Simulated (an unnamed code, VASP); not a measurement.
**Two plane-wave programs on AlCo3**

The input INCAR:

```
ALGO = Fast ; EDIFF = 1E-6
ENCUT = 520 ; GGA = PS
ISIF = 2 ; ISMEAR = 0
ISPIN = 2 ; LASPH = True
LCHARG = False ; LMAXMIX = 4
LORBIT = 11 ; LREAL = False
LWAVE = False ; MAGMOM = 0 1.48 1.48 1.48
NBANDS = 27 ; NELM = 150
PREC = Accurate ; SIGMA = 0.1
```

The input KPOINTS:

```
k-points
0
Gamma
  16 16 16
```

The input POSCAR:

```
AlCo3
1.0
    3.5749480000      0.0000000000      0.0000000000
    0.0000000000      3.5749480000      0.0000000000
    0.0000000000      0.0000000000      3.5749480000
Al Co
1 3
Direct
    0.0000000000      0.0000000000      0.0000000000
    0.5000000000      0.5000000000      0.0000000000
    0.5000000000      0.0000000000      0.5000000000
    0.0000000000      0.5000000000      0.5000000000
```

Input for the unnamed code:

```yaml
crystal:
  lattice:
    - [3.574948, 0.0, 0.0]
    - [0.0, 3.574948, 0.0]
    - [0.0, 0.0, 3.574948]
  atoms:
    - { symbol: Al, position: [0.0, 0.0, 0.0] }
    - { symbol: Co, position: [0.5, 0.5, 0.0], spin: 1.48 }
    - { symbol: Co, position: [0.5, 0.0, 0.5], spin: 1.48 }
    - { symbol: Co, position: [0.0, 0.5, 0.5], spin: 1.48 }
basis:
  ecutwfc: 420
kpoints:
  mp_grid: { grid: [16, 16, 16] }
hamiltonian:
  xc: pbesol
scf:
  occupations: { method: gaussian, width: 0.1 }
output:
  forces: true
  stress: true
  eigenvalues: true
  populations: true
magnetization:
  spin_polarized: true
```

Alike in both runs: task single point; functional PBEsol; k mesh 16 × 16 × 16; occupations gaussian, width 0.1 eV; collinear spin.

|  | VASP | unnamed code |
| --- | --- | --- |
| version | VASP 6.6.1 | unnamed code |
| potentials or method | VASP PAW PBE potentials, release 64 (Al, Co) | scalar-relativistic, plane waves, PAW |
| plane-wave cutoff (eV) | 520 | 420 |
| valence electrons in the cell | 30 | 54 |

|  | VASP | unnamed code | unnamed code less VASP |
| --- | --- | --- | --- |
| gap on the k mesh at the Fermi level (eV) | none | none | - |
| pressure (GPa) | -7.8 | -7.4 | +0.33 |
| net moment per atom (μB) | 0.96 | 0.97 | +0.005 |
| size of the moment on the site where the two differ most (μB) | 1.31 | 1.34 | +0.028 |

VASP's potentials were made for PBE, not for PBEsol. Site moments also hang on the region over which each program counts them. A gap of «none» marks a metal or a gap that the smearing closes. The functional is the same, so the differences come from potentials, cutoffs and numerics. VASP's potentials hold 30 valence electrons a cell and the unnamed code's 54, so a difference there can come from the potentials and not from the codes.

Run times:

|  | unnamed code | VASP |
| --- | --- | --- |
| wall time | 109 s | not given |
| run on | 1 thread | 1 core |
| processor | Intel Xeon at 2.5 GHz (Skylake/Cascade Lake) | Intel Xeon 6975P-C (Granite Rapids) |
| launch command | `dft run input.yaml --threads 1 --pin off --max-ram 2560MiB --backend cpu --events-out ev --progress --plain --runs-dir out` | `mpirun -np 1 vasp_std > vasp.out` |

Each run was timed once on a host shared with other jobs, which can slow it. A run may also have computed things that aren't shown. The unnamed code was a development build. These times show the scale of the cost.
